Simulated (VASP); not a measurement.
# MnSn3 (Fm-3m) in VASP: single point with PBE

Aim: the single point of MnSn3 with PBE.

Program: VASP 6.6.1. These are calculated values, not measurements. Logs are shortened: lines on timing, memory, paths and dates and some standing lists are left out, and cuts for length are marked.

### 1 The cell of the first run

The structure is cubic, space group Fm-3m (No. 225). The conventional cell has a = 7.337 Å, b = 7.337 Å, c = 7.337 Å, α = 90.00°, β = 90.00°, γ = 90.00°. Sn (site symmetry -43m) has 10 Sn at 3.18 to 3.67 Å and 4 Mn at 3.18 Å within 4.2 Å. Within 4.2 Å of Sn (site symmetry m-3m) lie 8 Sn at 3.18 Å and 6 Mn at 3.67 Å. Within 4.2 Å of Mn (site symmetry m-3m) lie 14 Sn at 3.18 to 3.67 Å.

### 2 Single point, PBE, collinear spin, ferromagnetic start

INCAR reads:

```
SYSTEM = MnSn3
PREC     = Accurate       ! precision mode
ENCUT    = 520            ! plane-wave cutoff, eV
EDIFF    = 1E-6           ! SCF threshold, eV
ISMEAR   = 0              ! smearing method
SIGMA    = 0.1            ! smearing width, eV
LREAL    = .FALSE.        ! projectors in reciprocal space
LASPH    = .TRUE.         ! aspherical terms in the spheres
NELM     = 150            ! most SCF steps
ALGO     = Normal         ! electronic algorithm
ISIF     = 2              ! what is computed and relaxed
LWAVE    = .FALSE.        ! write WAVECAR
LCHARG   = .FALSE.        ! write CHGCAR
ISPIN    = 2              ! spin polarisation
MAGMOM   = 0 0 0 4.44     ! initial moments
LORBIT   = 11             ! projections on sites
LMAXMIX  = 4              ! l up to which the mixer works
GGA      = PE             ! functional
NBANDS   = 40             ! bands
```

KPOINTS reads:

```
regular mesh
0
G
  10 10 10
  0 0 0
```

POSCAR reads:

```
MnSn3
1.0
    0.0000000000      3.6684432068      3.6684432068
    3.6684432068      0.0000000000      3.6684432068
    3.6684432068      3.6684432068      0.0000000000
Sn Mn
3 1
Direct
    0.2500000000      0.2500000000      0.2500000000
    0.7500000000      0.7500000000      0.7500000000
    0.5000000000      0.5000000000      0.5000000000
    0.0000000000      0.0000000000      0.0000000000
```

Potentials or basis: VASP PAW PBE potentials, release 64 (Sn_d, Mn_pv).

Run with:

```sh
> cat potpaw_PBE.64/Sn_d/POTCAR potpaw_PBE.64/Mn_pv/POTCAR > POTCAR
> mpirun -np 1 vasp_std > vasp.out
```

OUTCAR:

```text
SYSTEM = MnSn3
   PREC = Accurate
   ENCUT = 520
   EDIFF = 1E-6
   ISMEAR = 0
   LREAL = .FALSE.
   LASPH = .TRUE.
   NELM = 150
   ISIF = 2
   ISPIN = 2
   LORBIT = 11
   GGA = PE

 ion  position               nearest neighbor table
   1  0.250  0.250  0.250-   3 3.18   4 3.18   4 3.18   4 3.18   4 3.18   3 3.18   3 3.18   3 3.18
                             2 3.67   2 3.67   2 3.67   2 3.67   2 3.67   2 3.67
   2  0.750  0.750  0.750-   3 3.18   4 3.18   3 3.18   3 3.18   3 3.18   4 3.18   4 3.18   4 3.18
                             1 3.67   1 3.67   1 3.67   1 3.67   1 3.67   1 3.67
   3  0.500  0.500  0.500-   1 3.18   2 3.18   1 3.18   1 3.18   1 3.18   2 3.18   2 3.18   2 3.18

   4  0.000  0.000  0.000-   1 3.18   2 3.18   2 3.18   2 3.18   2 3.18   1 3.18   1 3.18   1 3.18

  LATTYP: Found a face centered cubic cell.
 ALAT       =     7.3368864136

  Lattice vectors:

 A1 = (   0.0000000000,   3.6684432068,   3.6684432068)
 A2 = (   3.6684432068,   0.0000000000,   3.6684432068)
 A3 = (   3.6684432068,   3.6684432068,   0.0000000000)

Analysis of symmetry for initial positions (statically):
=====================================================================
 Subroutine PRICEL returns:
 Original cell was already a primitive cell.

 Routine SETGRP: Setting up the symmetry group for a
 face centered cubic supercell.

 Subroutine GETGRP returns: Found 48 space group operations
 (whereof 48 operations were pure point group operations)
 out of a pool of 48 trial point group operations.

The static configuration has the point symmetry O_h .

Analysis of symmetry for dynamics (positions and initial velocities):
=====================================================================
 Subroutine PRICEL returns:
 Original cell was already a primitive cell.

 Routine SETGRP: Setting up the symmetry group for a
 face centered cubic supercell.

 Subroutine GETGRP returns: Found 48 space group operations
 (whereof 48 operations were pure point group operations)
 out of a pool of 48 trial point group operations.

The dynamic configuration has the point symmetry O_h .

Analysis of structural, dynamic, and magnetic symmetry:
=====================================================================
 Subroutine PRICEL returns:
 Original cell was already a primitive cell.

 Routine SETGRP: Setting up the symmetry group for a
 face centered cubic supercell.

 Subroutine GETGRP returns: Found 48 space group operations
 (whereof 48 operations were pure point group operations)
 out of a pool of 48 trial point group operations.

The overall configuration has the point symmetry O_h .

 Subroutine INISYM returns: Found 48 space group operations
 (whereof 48 operations are pure point group operations),
 and found     1 'primitive' translations

----------------------------------------------------------------------------------------

                                     Primitive cell

  volume of cell :      98.7360

  direct lattice vectors                    reciprocal lattice vectors
     0.000000000  3.668443207  3.668443207    -0.136297599  0.136297599  0.136297599
     3.668443207  0.000000000  3.668443207     0.136297599 -0.136297599  0.136297599
     3.668443207  3.668443207  0.000000000     0.136297599  0.136297599 -0.136297599

  length of vectors
     5.187962136  5.187962136  5.187962136     0.236074366  0.236074366  0.236074366

  position of ions in fractional coordinates (direct lattice)
     0.250000000  0.250000000  0.250000000
     0.750000000  0.750000000  0.750000000
     0.500000000  0.500000000  0.500000000
     0.000000000  0.000000000  0.000000000

  ion indices of the primitive-cell ions
   primitive index   ion index
                 1           1
                 2           2
                 3           3
                 4           4

----------------------------------------------------------------------------------------

 KPOINTS: regular mesh

Automatic generation of k-mesh.
 Grid dimensions read from file:
 generate k-points for:   10   10   10

 Generating k-lattice:

  Cartesian coordinates                     Fractional coordinates (reciprocal lattice)
    -0.013629760  0.013629760  0.013629760     0.100000000  0.000000000  0.000000000
     0.013629760 -0.013629760  0.013629760     0.000000000  0.100000000  0.000000000
     0.013629760  0.013629760 -0.013629760     0.000000000  0.000000000  0.100000000

  Length of vectors
     0.023607437  0.023607437  0.023607437

  Shift w.r.t. Gamma in fractional coordinates (k-lattice)
     0.000000000  0.000000000  0.000000000

 Subroutine IBZKPT returns following result:
 ===========================================

 Found     47 irreducible k-points:

 Following reciprocal coordinates:
            Coordinates               Weight
  0.000000  0.000000  0.000000      1.000000
  0.100000  0.000000  0.000000      8.000000
  0.200000  0.000000  0.000000      8.000000
  0.300000  0.000000  0.000000      8.000000
  0.400000  0.000000  0.000000      8.000000
  0.500000  0.000000  0.000000      4.000000
[... 16 lines left out ...]
  0.300000  0.300000  0.000000      6.000000
  0.400000  0.300000  0.000000     24.000000
 [... further k-points ...]
   k-points           NKPTS =     47   k-points in BZ     NKDIM =     47   number of bands    NBANDS=     40
   number of dos      NEDOS =    301   number of ions     NIONS =      4
   total plane-waves  NPLWV =  64000
   dimension x,y,z NGX =    40 NGY =   40 NGZ =   40
   dimension x,y,z NGXF=    80 NGYF=   80 NGZF=   80
   ions per type =               3   1
   NGX,Y,Z   is equivalent  to a cutoff of  12.82, 12.82, 12.82 a.u.
   NGXF,Y,Z  is equivalent  to a cutoff of  25.64, 25.64, 25.64 a.u.
 SYSTEM =  MnSn3
   PREC   = accura    normal or accurate (medium, high low for compatibility)
   ISTART =      0    job   : 0-new  1-cont  2-samecut
   ICHARG =      2    charge: 1-file 2-atom 10-const
   ISPIN  =      2    spin polarized calculation?
   LNONCOLLINEAR =      F non collinear calculations
   LSORBIT =      F    spin-orbit coupling
   LASPH  =      T    aspherical Exc in radial PAW
   ENCUT  =  520.0 eV  38.22 Ry    6.18 a.u.   9.65  9.65  9.65*2*pi/ulx,y,z
   NELM   =    150;   NELMIN=  2; NELMDL= -5     # of ELM steps
   EDIFF  = 0.1E-05   stopping-criterion for ELM
   LREAL  =      F    real-space projection
   EDIFFG = 0.1E-04   stopping-criterion for IOM
   NSW    =      0    number of steps for IOM
   IBRION =     -1    ionic relax: 0-MD 1-quasi-New 2-CG
   NFREE  =      0    steps in history (QN), initial steepest desc. (CG)
   ISIF   =      2    stress and relaxation
   ISYM   =      2    0-nonsym 1-usesym 2-fastsym
   POTIM  = 0.5000    time-step for ionic-motion
   TEBEG  =    0.0;   TEEND  =   0.0 temperature during run
   PSTRESS=    0.0 pullay stress
   NELECT =      55.0000    total number of electrons
   NUPDOWN=      -1.0000    fix difference up-down
   EMIN   =  10.00;   EMAX   =-10.00  energy-range for DOS
   EFERMI =   0.00;   METHOD = LEGACY
   ISMEAR =     0;   SIGMA  =   0.10  broadening in eV -4-tet -1-fermi 0-gaus
   EFERMI_NEDOS =   21; number of points for ismear=-14 and -15
   IALGO  =     38    algorithm
   IMIX   =      4    mixing-type and parameters
     AMIX     =   0.40;   BMIX     =  1.00
     AMIX_MAG =   1.60;   BMIX_MAG =  1.00
  volume/ion in A,a.u.               =      24.68       166.58
  Fermi-wavevector in a.u.,A,eV,Ry     =   1.347009  2.545478 24.686874  1.814434
  Thomas-Fermi vector in A             =   2.474795
   LORBIT       =     11    0 simple, 1 ext, 2 COOP (PROOUT), +10 PAW based schemes
   GGA     = PE    functional components
   LHFCALC =     F    Hartree Fock is set to
   AEXX    =    0.0000 exact exchange contribution
   IVDW    =     0    specifies the selected vdW correction
   LEPSILON=     F    determine dielectric tensor
   LRPA    =     F    only Hartree local field effects (RPA)
 spin polarized calculation
 Gauss-broadening in eV      SIGMA  =   0.10
  energy-cutoff  :      520.00
  volume of cell :       98.74
 maximum number of plane-waves:      2698
   NGX = 19   NGY = 19   NGZ = 19

 number of electron      54.9999989 magnetization       3.9730907

 Free energy of the ion-electron system (eV)
  ---------------------------------------------------
  ext. energy  EPLUGINS =         0.00000000
  ---------------------------------------------------
  free energy    TOTEN  =       -19.16962618 eV

  energy without entropy =      -19.15357349  energy(sigma->0) =      -19.16159983

 E-fermi :   7.9228     XC(G=0): -10.5266

 val. band max:        7.9209989323   @ k =   0.3000   0.2000   0.0000
 cond. band min:       7.9249746298   @ k =  -0.4000   0.4000   0.0000
 fundamental gap:      0.0039756975
 Fermi energy:         7.9227719252

 spin component 1

 k-point     1 :       0.0000    0.0000    0.0000
  band No.  band energies     occupation
      1     -42.4868      1.00000
      2     -42.4868      1.00000
      3     -42.4868      1.00000
      4     -13.6862      1.00000
      5     -13.6862      1.00000
      6     -13.6862      1.00000
[... 31 lines left out ...]
     38      12.9045      0.00000
     39      18.4867      0.00000
[... 964 lines left out ...]
     38      14.2399      0.00000
     39      14.2891      0.00000

 [... further k-points ...]

 spin component 2

 k-point     1 :       0.0000    0.0000    0.0000
  band No.  band energies     occupation
      1     -38.3239      1.00000
      2     -38.3239      1.00000
      3     -38.3239      1.00000
      4     -13.6906      1.00000
      5     -13.6906      1.00000
      6     -13.6906      1.00000
[... 31 lines left out ...]
     38      13.4400      0.00000
     39      18.8847      0.00000
[... 964 lines left out ...]
     38      14.4941      0.00000
     39      14.8554      0.00000

 [... further k-points ...]

 [bands above 39 left out]

------------------------ aborting loop because EDIFF is reached ----------------------------------------

  FORCE on cell =-STRESS in cart. coord.  units (eV):
  Direction    XX          YY          ZZ          XY          YZ          ZX
  --------------------------------------------------------------------------------------
  -------------------------------------------------------------------------------------
  Total       -0.0300080     -0.0300080     -0.0300080     -0.0000000      0.0000000      0.0000000
  in kB       -0.4869365     -0.4869365     -0.4869365     -0.0000000      0.0000000      0.0000000
  external PRESSURE =      -0.4869365 kB  Pullay stress =       0.0000000 kB

 VOLUME and BASIS-vectors are now :
 -----------------------------------------------------------------------------
  energy-cutoff  :      520.00
  volume of cell :       98.74
      direct lattice vectors                 reciprocal lattice vectors
     0.000000000  3.668443207  3.668443207    -0.136297599  0.136297599  0.136297599
     3.668443207  0.000000000  3.668443207     0.136297599 -0.136297599  0.136297599
     3.668443207  3.668443207  0.000000000     0.136297599  0.136297599 -0.136297599

 POSITION                                       TOTAL-FORCE (eV/Angst)
 -----------------------------------------------------------------------------------
      1.83422      1.83422      1.83422        -0.000000     -0.000000     -0.000000
      5.50266      5.50266      5.50266         0.000000      0.000000      0.000000
      3.66844      3.66844      3.66844         0.000000     -0.000000      0.000000
      0.00000      0.00000      0.00000         0.000000     -0.000000      0.000000
 -----------------------------------------------------------------------------------
    total drift:                               -0.000000      0.000000      0.000000

  FREE ENERGIE OF THE ION-ELECTRON SYSTEM (eV)
  ---------------------------------------------------
  free  energy   TOTEN  =       -19.1696261804 eV

  energy  without entropy=      -19.1535734868  energy(sigma->0) =      -19.16159983

 total charge

# of ion       s       p       d       tot
------------------------------------------
    1        1.268   0.948   9.978  12.193
    2        1.268   0.948   9.978  12.193
    3        1.299   0.910   9.990  12.199
    4        0.273   6.110   4.942  11.325
--------------------------------------------------
tot          4.107   8.915  34.889  47.911

 magnetization (x)

# of ion       s       p       d       tot
------------------------------------------
    1        0.011  -0.084   0.001  -0.071
    2        0.011  -0.084   0.001  -0.071
    3       -0.015   0.017  -0.005  -0.002
    4        0.045   0.024   3.887   3.956
--------------------------------------------------
tot          0.053  -0.127   3.885   3.812
```

It took 5.1 min on 1 thread of Intel Xeon 8481C, shared host; peak memory 0.46 GiB.

Results:

```
Free energy                                           : -19.1696 eV
Pressure                                              : 0.0 GPa
Net moment                                            : 3.97 μB per cell
Site moments                                          : Sn -0.07, -0.00 (each value once); Mn +3.96 μB
Valence electrons inside the program's atomic spheres : Sn 12.19, 12.20 (each value once); Mn 11.32
```

Caveat: spin-orbit coupling is left out, which moves the levels of the heavy elements.
